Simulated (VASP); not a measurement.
# Ca2MnGa6 (Fm-3m) in VASP: single point with PBE

Aim: the single point of Ca2MnGa6 with PBE.

Everything below comes from runs of VASP 6.6.1. Logs are shortened: lines on timing, memory, paths and dates and some standing lists are left out, and cuts for length are marked.

### 1 The cell of the first run

Symmetry: Fm-3m, No. 225, cubic system. The conventional cell has a = 8.803 Å, b = 8.803 Å, c = 8.803 Å, α = 90.00°, β = 90.00°, γ = 90.00°. Mn (site symmetry m-3m) has 6 Ga at 2.48 Å within 3.3 Å. Within 3.3 Å of Ga (site symmetry 4mm) lie 1 Mn at 2.48 Å and 4 Ga at 2.72 Å and 4 Ca at 3.12 Å. Ca (site symmetry -43m) has 12 Ga at 3.12 Å and 4 Mn at 3.81 Å within 4.1 Å.

### 2 Single point, PBE

File POSCAR:

```
Ca2MnGa6
1.0
    0.0000000000      4.4015180000      4.4015180000
    4.4015180000      0.0000000000      4.4015180000
    4.4015180000      4.4015180000      0.0000000000
Mn Ga Ca
1 6 2
Direct
    0.5000000000      0.5000000000      0.5000000000
    0.7812000000      0.2188000000      0.2188000000
    0.2188000000      0.7812000000      0.2188000000
    0.2188000000      0.7812000000      0.7812000000
    0.7812000000      0.2188000000      0.7812000000
    0.2188000000      0.2188000000      0.7812000000
    0.7812000000      0.7812000000      0.2188000000
    0.2500000000      0.2500000000      0.2500000000
    0.7500000000      0.7500000000      0.7500000000
```

File INCAR.step1:

```
PREC = Accurate ; ENCUT = 520
EDIFF = 1E-6 ; ISMEAR = 1
SIGMA = 0.0264 ; LREAL = F
LASPH = T ; NELM = 100
ALGO = Normal ; ISIF = 2
LWAVE = F ; LCHARG = T
LMAXMIX = 4 ; GGA = PE
NBANDS = 66
```

File KPOINTS.step1:

```
regular mesh
0
Gamma
  5 5 5
```

File INCAR.step2:

```
PREC = Accurate ; ENCUT = 520
EDIFF = 1E-6 ; ISMEAR = -5
SIGMA = 0.0264 ; LREAL = F
LASPH = T ; NELM = 100
ALGO = Normal ; ISIF = 2
LWAVE = F ; LCHARG = F
LMAXMIX = 4 ; GGA = PE
LORBIT = 10 ; NBANDS = 66
NEDOS = 2001 ; ICHARG = 11
```

File KPOINTS.step2:

```
regular mesh
0
Gamma
  8 8 8
```

Potentials or basis: VASP PAW PBE potentials, release 64 (Mn_pv, Ga_d, Ca_sv).

Launch:

```console
$ cat potpaw_PBE.64/Mn_pv/POTCAR potpaw_PBE.64/Ga_d/POTCAR potpaw_PBE.64/Ca_sv/POTCAR > POTCAR
$ cp INCAR.step1 INCAR
$ cp KPOINTS.step1 KPOINTS
$ mpirun -np 1 vasp_std > vasp.out
$ cp INCAR.step2 INCAR
$ cp KPOINTS.step2 KPOINTS
$ mpirun -np 1 vasp_std > vasp.out
```

OUTCAR:

```text
PREC = Accurate
   ENCUT = 520
   EDIFF = 1E-6
   ISMEAR = -5
   LREAL = F
   LASPH = T
   NELM = 100
   ISIF = 2
   GGA = PE
   LORBIT = 10
   ICHARG = 11

 ion  position               nearest neighbor table
   1  0.500  0.500  0.500-   2 2.48   3 2.48   4 2.48   5 2.48   6 2.48   7 2.48
   2  0.781  0.219  0.219-   1 2.48   3 2.72   5 2.72   6 2.72   7 2.72
   3  0.219  0.781  0.219-   1 2.48   2 2.72   4 2.72   6 2.72   7 2.72
   4  0.219  0.781  0.781-   1 2.48   3 2.72   5 2.72   6 2.72   7 2.72
   5  0.781  0.219  0.781-   1 2.48   2 2.72   4 2.72   6 2.72   7 2.72
   6  0.219  0.219  0.781-   1 2.48   2 2.72   3 2.72   4 2.72   5 2.72
   7  0.781  0.781  0.219-   1 2.48   2 2.72   3 2.72   4 2.72   5 2.72
   8  0.250  0.250  0.250-
   9  0.750  0.750  0.750-

  LATTYP: Found a face centered cubic cell.
 ALAT       =     8.8030360000

  Lattice vectors:

 A1 = (   0.0000000000,   4.4015180000,   4.4015180000)
 A2 = (   4.4015180000,   0.0000000000,   4.4015180000)
 A3 = (   4.4015180000,   4.4015180000,   0.0000000000)

Analysis of symmetry for initial positions (statically):
=====================================================================
 Subroutine PRICEL returns:
 Original cell was already a primitive cell.

 Routine SETGRP: Setting up the symmetry group for a
 face centered cubic supercell.

 Subroutine GETGRP returns: Found 48 space group operations
 (whereof 48 operations were pure point group operations)
 out of a pool of 48 trial point group operations.

The static configuration has the point symmetry O_h .

Analysis of symmetry for dynamics (positions and initial velocities):
=====================================================================
 Subroutine PRICEL returns:
 Original cell was already a primitive cell.

 Routine SETGRP: Setting up the symmetry group for a
 face centered cubic supercell.

 Subroutine GETGRP returns: Found 48 space group operations
 (whereof 48 operations were pure point group operations)
 out of a pool of 48 trial point group operations.

The dynamic configuration has the point symmetry O_h .

 Subroutine INISYM returns: Found 48 space group operations
 (whereof 48 operations are pure point group operations),
 and found     1 'primitive' translations

----------------------------------------------------------------------------------------

                                     Primitive cell

  volume of cell :     170.5444

  direct lattice vectors                    reciprocal lattice vectors
     0.000000000  4.401518000  4.401518000    -0.113597173  0.113597173  0.113597173
     4.401518000  0.000000000  4.401518000     0.113597173 -0.113597173  0.113597173
     4.401518000  4.401518000  0.000000000     0.113597173  0.113597173 -0.113597173

  length of vectors
     6.224686451  6.224686451  6.224686451     0.196756075  0.196756075  0.196756075

  position of ions in fractional coordinates (direct lattice)
     0.500000000  0.500000000  0.500000000
     0.781200000  0.218800000  0.218800000
     0.218800000  0.781200000  0.218800000
     0.218800000  0.781200000  0.781200000
     0.781200000  0.218800000  0.781200000
     0.218800000  0.218800000  0.781200000
     0.781200000  0.781200000  0.218800000
     0.250000000  0.250000000  0.250000000
     0.750000000  0.750000000  0.750000000

  ion indices of the primitive-cell ions
   primitive index   ion index
                 1           1
                 2           2
                 3           3
                 4           4
                 5           5
                 6           6
                 7           7
                 8           8
                 9           9

----------------------------------------------------------------------------------------

 KPOINTS: regular mesh

Automatic generation of k-mesh.
 Grid dimensions read from file:
 generate k-points for:    8    8    8

 Generating k-lattice:

  Cartesian coordinates                     Fractional coordinates (reciprocal lattice)
    -0.014199647  0.014199647  0.014199647     0.125000000  0.000000000  0.000000000
     0.014199647 -0.014199647  0.014199647     0.000000000  0.125000000  0.000000000
     0.014199647  0.014199647 -0.014199647     0.000000000  0.000000000  0.125000000

  Length of vectors
     0.024594509  0.024594509  0.024594509

  Shift w.r.t. Gamma in fractional coordinates (k-lattice)
     0.000000000  0.000000000  0.000000000

 TETIRR: Found     76 inequivalent tetrahedra from     3072

 Subroutine IBZKPT returns following result:
 ===========================================

 Found     29 irreducible k-points:

 Following reciprocal coordinates:
            Coordinates               Weight
  0.000000  0.000000  0.000000      1.000000
  0.125000  0.000000  0.000000      8.000000
  0.250000  0.000000  0.000000      8.000000
  0.375000  0.000000  0.000000      8.000000
  0.500000  0.000000  0.000000      4.000000
  0.125000  0.125000  0.000000      6.000000
[... 16 lines left out ...]
  0.500000  0.250000  0.125000     48.000000
 -0.375000  0.250000  0.125000     24.000000
 [... further k-points ...]
   k-points           NKPTS =     29   k-points in BZ     NKDIM =     29   number of bands    NBANDS=     66
   number of dos      NEDOS =   2001   number of ions     NIONS =      9
   total plane-waves  NPLWV = 110592
   dimension x,y,z NGX =    48 NGY =   48 NGZ =   48
   dimension x,y,z NGXF=    96 NGYF=   96 NGZF=   96
   ions per type =               1   6   2
   NGX,Y,Z   is equivalent  to a cutoff of  12.82, 12.82, 12.82 a.u.
   NGXF,Y,Z  is equivalent  to a cutoff of  25.64, 25.64, 25.64 a.u.
 SYSTEM =  unknown system
   PREC   = accura    normal or accurate (medium, high low for compatibility)
   ISTART =      0    job   : 0-new  1-cont  2-samecut
   ICHARG =     11    charge: 1-file 2-atom 10-const
   ISPIN  =      1    spin polarized calculation?
   LNONCOLLINEAR =      F non collinear calculations
   LSORBIT =      F    spin-orbit coupling
   LASPH  =      T    aspherical Exc in radial PAW
   ENCUT  =  520.0 eV  38.22 Ry    6.18 a.u.  11.57 11.57 11.57*2*pi/ulx,y,z
   NELM   =    100;   NELMIN=  2; NELMDL=  0     # of ELM steps
   EDIFF  = 0.1E-05   stopping-criterion for ELM
   LREAL  =      F    real-space projection
   EDIFFG = 0.1E-04   stopping-criterion for IOM
   NSW    =      0    number of steps for IOM
   IBRION =     -1    ionic relax: 0-MD 1-quasi-New 2-CG
   NFREE  =      0    steps in history (QN), initial steepest desc. (CG)
   ISIF   =      2    stress and relaxation
   ISYM   =      2    0-nonsym 1-usesym 2-fastsym
   POTIM  = 0.5000    time-step for ionic-motion
   TEBEG  =    0.0;   TEEND  =   0.0 temperature during run
   PSTRESS=    0.0 pullay stress
   NELECT =     111.0000    total number of electrons
   NUPDOWN=      -1.0000    fix difference up-down
   EMIN   =  10.00;   EMAX   =-10.00  energy-range for DOS
   EFERMI =   0.00;   METHOD = LEGACY
   ISMEAR =    -5;   SIGMA  =   0.03  broadening in eV -4-tet -1-fermi 0-gaus
   EFERMI_NEDOS =   21; number of points for ismear=-14 and -15
   IALGO  =     38    algorithm
   IMIX   =      4    mixing-type and parameters
     AMIX     =   0.40;   BMIX     =  1.00
     AMIX_MAG =   1.60;   BMIX_MAG =  1.00
  volume/ion in A,a.u.               =      18.95       127.88
  Fermi-wavevector in a.u.,A,eV,Ry     =   1.418742  2.681033 27.386189  2.012828
  Thomas-Fermi vector in A             =   2.539835
   LORBIT       =     10    0 simple, 1 ext, 2 COOP (PROOUT), +10 PAW based schemes
   GGA     = PE    functional components
   LHFCALC =     F    Hartree Fock is set to
   AEXX    =    0.0000 exact exchange contribution
   IVDW    =     0    specifies the selected vdW correction
   LEPSILON=     F    determine dielectric tensor
   LRPA    =     F    only Hartree local field effects (RPA)
 non-spin polarized calculation
 Fermi weights with tetrahedron method with Bloechl corrections
  energy-cutoff  :      520.00
  volume of cell :      170.54
 maximum number of plane-waves:      4621
 NGX is ok and might be reduce to    48

 number of electron     111.0000018 magnetization

 Free energy of the ion-electron system (eV)
  ---------------------------------------------------
  ext. energy  EPLUGINS =         0.00000000
  ---------------------------------------------------
  free energy    TOTEN  =       -33.15169078 eV

  energy without entropy =      -33.15169078  energy(sigma->0) =      -33.15169078

 E-fermi :   5.2816     XC(G=0): -10.8302

 val. band max:        5.3280592337   @ k =   0.2500   0.2500   0.0000
 cond. band min:       5.2805507249   @ k =  -0.3750   0.2500   0.0000
 fundamental gap:     -0.0475085088
 Fermi energy:         5.2816039050

 k-point     1 :       0.0000    0.0000    0.0000
  band No.  band energies     occupation
      1     -42.3547      2.00000
      2     -42.3547      2.00000
      3     -42.3547      2.00000
      4     -35.3143      2.00000
      5     -35.3108      2.00000
      6     -16.3987      2.00000
[... 58 lines left out ...]
     65       9.7644      0.00000
     66       9.8012      0.00000

 k-point     2 :       0.1250    0.0000    0.0000
  band No.  band energies     occupation
      1     -42.3547      2.00000
      2     -42.3547      2.00000
      3     -42.3547      2.00000
      4     -35.3141      2.00000
      5     -35.3109      2.00000
      6     -16.3986      2.00000
[... 1576 lines left out ...]
     65       8.9000      0.00000
     66       9.0745      0.00000

 [... further k-points ...]

------------------------ aborting loop because EDIFF is reached ----------------------------------------

  FORCE on cell =-STRESS in cart. coord.  units (eV):
  Direction    XX          YY          ZZ          XY          YZ          ZX
  --------------------------------------------------------------------------------------
  -------------------------------------------------------------------------------------
  Total       -0.1470228     -0.1470228     -0.1470228      0.0000000      0.0000000     -0.0000000
  in kB       -1.3812040     -1.3812040     -1.3812040      0.0000000      0.0000000     -0.0000000
  external PRESSURE =      -1.3812040 kB  Pullay stress =       0.0000000 kB

 VOLUME and BASIS-vectors are now :
 -----------------------------------------------------------------------------
  energy-cutoff  :      520.00
  volume of cell :      170.54
      direct lattice vectors                 reciprocal lattice vectors
     0.000000000  4.401518000  4.401518000    -0.113597173  0.113597173  0.113597173
     4.401518000  0.000000000  4.401518000     0.113597173 -0.113597173  0.113597173
     4.401518000  4.401518000  0.000000000     0.113597173  0.113597173 -0.113597173

 POSITION                                       TOTAL-FORCE (eV/Angst)
 -----------------------------------------------------------------------------------
      4.40152      4.40152      4.40152        -0.000000      0.000000     -0.000000
      1.92610      4.40152      4.40152         0.240277      0.000000     -0.000000
      4.40152      1.92610      4.40152        -0.000000      0.240277     -0.000000
      6.87693      4.40152      4.40152        -0.240277      0.000000     -0.000000
      4.40152      6.87693      4.40152        -0.000000     -0.240277     -0.000000
      4.40152      4.40152      1.92610        -0.000000      0.000000      0.240277
      4.40152      4.40152      6.87693        -0.000000      0.000000     -0.240277
      2.20076      2.20076      2.20076        -0.000000      0.000000     -0.000000
      6.60228      6.60228      6.60228        -0.000000      0.000000     -0.000000
 -----------------------------------------------------------------------------------
    total drift:                               -0.000000      0.000000     -0.000000

  FREE ENERGIE OF THE ION-ELECTRON SYSTEM (eV)
  ---------------------------------------------------
  free  energy   TOTEN  =       -33.1516907846 eV

  energy  without entropy=      -33.1516907846  energy(sigma->0) =      -33.15169078

 total charge

# of ion       s       p       d       tot
------------------------------------------
    1        0.300   6.241   5.162  11.703
    2        0.951   0.759   9.954  11.663
    3        0.951   0.759   9.954  11.663
    4        0.951   0.759   9.954  11.663
    5        0.951   0.759   9.954  11.663
    6        0.951   0.759   9.954  11.663
    7        0.951   0.759   9.954  11.663
    8        2.033   5.850   0.312   8.196
    9        2.033   5.850   0.312   8.196
--------------------------------------------------
tot         10.071  22.496  65.508  98.075
```

Wall time 8.6 min (1 thread of AMD EPYC 7R13 (Zen 3), shared host); peak memory 0.44 GiB.

What came out:

```
Valence electrons inside the program's atomic spheres : Mn 11.70; Ga 11.66; Ca 8.20
```

Caveat: the run has no spin polarisation. Spin polarisation is off, so any magnetic state and its effect on volume and gap are missing.
